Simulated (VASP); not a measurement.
# CoGe (P2_13) in VASP: notebook, part 2 of 2

VASP 6.6.1.

### Step 4. Single point, LDA

This run uses another cell than the first one, of 11.59 Å³/atom.

Input file INCAR:

```
PREC = Accurate
ENCUT = 520
EDIFF = 1E-7
ISMEAR = 0
SIGMA = 0.05
LREAL = F
LASPH = T
NELM = 80
ALGO = Normal
ISIF = 2
LWAVE = F
LCHARG = T
GGA = CA
LELF = T
LVHAR = T
NBANDS = 56
```

Input file KPOINTS:

```
regular mesh
0
Gamma
  8 8 8
```

Input file POSCAR:

```
CoGe
1.0
    4.5260726487      0.0000000000      0.0000000000
    0.0000000000      4.5260726487      0.0000000000
    0.0000000000      0.0000000000      4.5260726487
Co Ge
4 4
Direct
    0.1380423970      0.1380423970      0.1380423970
    0.6380423970      0.3619576030      0.8619576030
    0.8619576030      0.6380423970      0.3619576030
    0.3619576030      0.8619576030      0.6380423970
    0.8397192837      0.8397192837      0.8397192837
    0.3397192837      0.6602807163      0.1602807163
    0.1602807163      0.3397192837      0.6602807163
    0.6602807163      0.1602807163      0.3397192837
```

Potentials or basis: VASP PAW LDA potentials, release 64 (Co, Ge_d).

Started as:

```
$ cat potpaw_LDA.64/Co/POTCAR potpaw_LDA.64/Ge_d/POTCAR > POTCAR
$ mpirun -np 1 vasp_std > vasp.out
```

OUTCAR:

```text
PREC = Accurate
   ENCUT = 520
   EDIFF = 1E-7
   ISMEAR = 0
   LREAL = F
   LASPH = T
   NELM = 80
   ISIF = 2
   GGA = CA

 ion  position               nearest neighbor table
   1  0.138  0.138  0.138-   5 2.34   6 2.35   7 2.35   8 2.35   6 2.54   7 2.54   8 2.54   3 2.78
                             4 2.78   2 2.78   4 2.78   3 2.78   2 2.78
   2  0.638  0.362  0.862-   6 2.34   5 2.35   7 2.35   8 2.35   7 2.54   8 2.54   5 2.54   1 2.78
                             3 2.78   3 2.78   4 2.78   4 2.78   1 2.78
   3  0.862  0.638  0.362-   7 2.34   6 2.35   5 2.35   8 2.35   8 2.54   5 2.54   6 2.54   1 2.78
                             2 2.78   2 2.78   1 2.78   4 2.78   4 2.78
   4  0.362  0.862  0.638-   8 2.34   6 2.35   7 2.35   5 2.35   6 2.54   7 2.54   5 2.54   1 2.78
                             1 2.78   2 2.78   2 2.78   3 2.78   3 2.78
   5  0.840  0.840  0.840-   1 2.34   2 2.35   3 2.35   4 2.35   2 2.54   3 2.54   4 2.54   6 2.81
                             7 2.81   8 2.81   8 2.81   7 2.81   6 2.81
   6  0.340  0.660  0.160-   2 2.34   1 2.35   3 2.35   4 2.35   3 2.54   4 2.54   1 2.54   8 2.81
                             5 2.81   7 2.81   7 2.81   8 2.81   5 2.81
   7  0.160  0.340  0.660-   3 2.34   2 2.35   1 2.35   4 2.35   4 2.54   1 2.54   2 2.54   8 2.81
                             5 2.81   6 2.81   5 2.81   6 2.81   8 2.81
   8  0.660  0.160  0.340-   4 2.34   2 2.35   3 2.35   1 2.35   2 2.54   3 2.54   1 2.54   7 2.81
[... 1621 lines left out ...]
     56      16.4542      0.00000

 [... further k-points ...]

------------------------ aborting loop because EDIFF is reached ----------------------------------------

  FORCE on cell =-STRESS in cart. coord.  units (eV):
  Direction    XX          YY          ZZ          XY          YZ          ZX
  --------------------------------------------------------------------------------------
  -------------------------------------------------------------------------------------
  Total        0.3074358      0.3074358      0.3074358      0.0000000      0.0000000      0.0000000
  in kB        5.3125188      5.3125188      5.3125188      0.0000000      0.0000000      0.0000000
  external PRESSURE =       5.3125188 kB  Pullay stress =       0.0000000 kB

 VOLUME and BASIS-vectors are now :
 -----------------------------------------------------------------------------
  energy-cutoff  :      520.00
  volume of cell :       92.72
      direct lattice vectors                 reciprocal lattice vectors
     4.526072649  0.000000000  0.000000000     0.220942101  0.000000000  0.000000000
     0.000000000  4.526072649  0.000000000     0.000000000  0.220942101  0.000000000
     0.000000000  0.000000000  4.526072649     0.000000000  0.000000000  0.220942101

 POSITION                                       TOTAL-FORCE (eV/Angst)
 -----------------------------------------------------------------------------------
      0.62479      0.62479      0.62479         0.019726      0.019726      0.019726
      2.88783      1.63825      3.90128         0.019726     -0.019726     -0.019726
      3.90128      2.88783      1.63825        -0.019726      0.019726     -0.019726
      1.63825      3.90128      2.88783        -0.019726     -0.019726      0.019726
      3.80063      3.80063      3.80063         0.008179      0.008179      0.008179
      1.53759      2.98848      0.72544         0.008179     -0.008179     -0.008179
      0.72544      1.53759      2.98848        -0.008179      0.008179     -0.008179
      2.98848      0.72544      1.53759        -0.008179     -0.008179      0.008179
 -----------------------------------------------------------------------------------
    total drift:                                0.000000      0.000000     -0.000000

  FREE ENERGIE OF THE ION-ELECTRON SYSTEM (eV)
  ---------------------------------------------------
  free  energy   TOTEN  =       -56.0908863447 eV

  energy  without entropy=      -56.0888331302  energy(sigma->0) =      -56.08985974
```

OSZICAR:

```text
N       E                     dE             d eps       ncg     rms          rms(c)
DAV:   1     0.102578714671E+04    0.10258E+04   -0.38253E+04  5960   0.443E+03
DAV:   2     0.162230377548E+03   -0.86356E+03   -0.82230E+03  5040   0.105E+03
DAV:   3    -0.437590125224E+02   -0.20599E+03   -0.19831E+03  5056   0.290E+02
DAV:   4    -0.598282689937E+02   -0.16069E+02   -0.15858E+02  5784   0.916E+01
DAV:   5    -0.602214981096E+02   -0.39323E+00   -0.39294E+00  5536   0.162E+01    0.221E+01
DAV:   6    -0.631017633162E+02   -0.28803E+01   -0.58565E+01  6936   0.696E+01    0.210E+01
DAV:   7    -0.561977594442E+02    0.69040E+01   -0.26965E+01  5608   0.544E+01    0.538E+00
DAV:   8    -0.561446145525E+02    0.53145E-01   -0.23720E+00  5704   0.737E+00    0.206E+00
DAV:   9    -0.560924332727E+02    0.52181E-01   -0.18708E-01  6136   0.444E+00    0.460E-01
DAV:  10    -0.560914593219E+02    0.97395E-03   -0.20436E-02  5728   0.110E+00    0.248E-01
DAV:  11    -0.560908854203E+02    0.57390E-03   -0.15673E-03  6448   0.358E-01    0.999E-02
DAV:  12    -0.560908902133E+02   -0.47931E-05   -0.18704E-04  6040   0.137E-01    0.302E-02
DAV:  13    -0.560908873824E+02    0.28309E-05   -0.36882E-05  7384   0.675E-02    0.121E-02
DAV:  14    -0.560908864734E+02    0.90904E-06   -0.77800E-06  6320   0.300E-02    0.411E-03
DAV:  15    -0.560908863428E+02    0.13062E-06   -0.92665E-07  6656   0.690E-03    0.153E-03
DAV:  16    -0.560908863447E+02   -0.18990E-08   -0.12772E-07  3048   0.304E-03
   1 F= -.56090886E+02 E0= -.56089860E+02  d E =-.205321E-02
```

stdout:

```text
POSCAR found type information on POSCAR CoGe
 POSCAR found :  2 types and       8 ions
 scaLAPACK will be used
 LDA part: xc-table for (Slater(with rela. corr.)+CA(PZ))
 , standard interpolation
 POSCAR, INCAR and KPOINTS ok, starting setup
 FFT: planning ... GRIDC
 FFT: planning ... GRID_SOFT
 FFT: planning ... GRID
 WAVECAR not read
 entering main loop
```

It took 8.9 min on 1 thread of Intel Xeon 8259CL, shared host; peak memory 0.26 GiB.

Results:

- Free energy: -56.0909 eV
- Pressure: 0.5 GPa
- Largest force: 0.034 eV/Å
- Band gap on the k mesh: zero (bands 46 and 47 overlap by 0.24 eV)

Forces on the atoms (eV/Å):
```
Co   0.020  0.020  0.020
Co   0.020 -0.020 -0.020
Co  -0.020  0.020 -0.020
Co  -0.020 -0.020  0.020
Ge   0.008  0.008  0.008
Ge   0.008 -0.008 -0.008
Ge  -0.008  0.008 -0.008
Ge  -0.008 -0.008  0.008
```

Levels at points of the mesh, in eV from the Fermi level:
```csv
k point,band 42,band 43,band 44,band 45,band 46,band 47,band 48,band 49,band 50,band 51
"(0.00, 0.00, 0.00)",-0.77,-0.71,-0.71,-0.04,-0.04,-0.04,2.00,2.00,2.00,2.97
"(0.50, 0.00, 0.00)",-0.94,-0.59,-0.59,-0.41,-0.41,1.03,1.03,1.11,1.11,3.97
"(0.50, 0.50, 0.00)",-1.39,-0.90,-0.90,0.02,0.02,0.41,0.41,1.63,1.63,2.35
"(0.50, 0.50, 0.50)",-1.04,-1.04,-1.04,-0.22,-0.22,-0.22,-0.22,4.81,4.81,4.81
```

Caveat: the run has no spin polarisation. Spin polarisation is off, so any magnetic state and its effect on volume and gap are missing.

### Step 5. Overview

| cell | gap on the mesh (eV) | pressure (GPa) | largest force (eV/Å) |
| --- | --- | --- | --- |
| a = 4.459 Å, 8 atoms, atomic positions A | none | 10.7 | 0.04 |
| a = 4.490 Å, 8 atoms, atomic positions B | none | 5.6 | 0.04 |
| a = 4.526 Å, 8 atoms, atomic positions C | none | 0.5 | 0.03 |

Alike in all rows: task single point; level LDA; potentials or basis VASP PAW LDA potentials, release 64 (Co, Ge_d); no spin polarisation; k mesh 8 × 8 × 8; cutoff (eV) 520; smearing gaussian 0.05 eV.

Caveats: the run has no spin polarisation; the cell stands under pressure (at least some runs).

Total energies depend on the potentials used, so only differences within one code and one set of settings carry meaning.
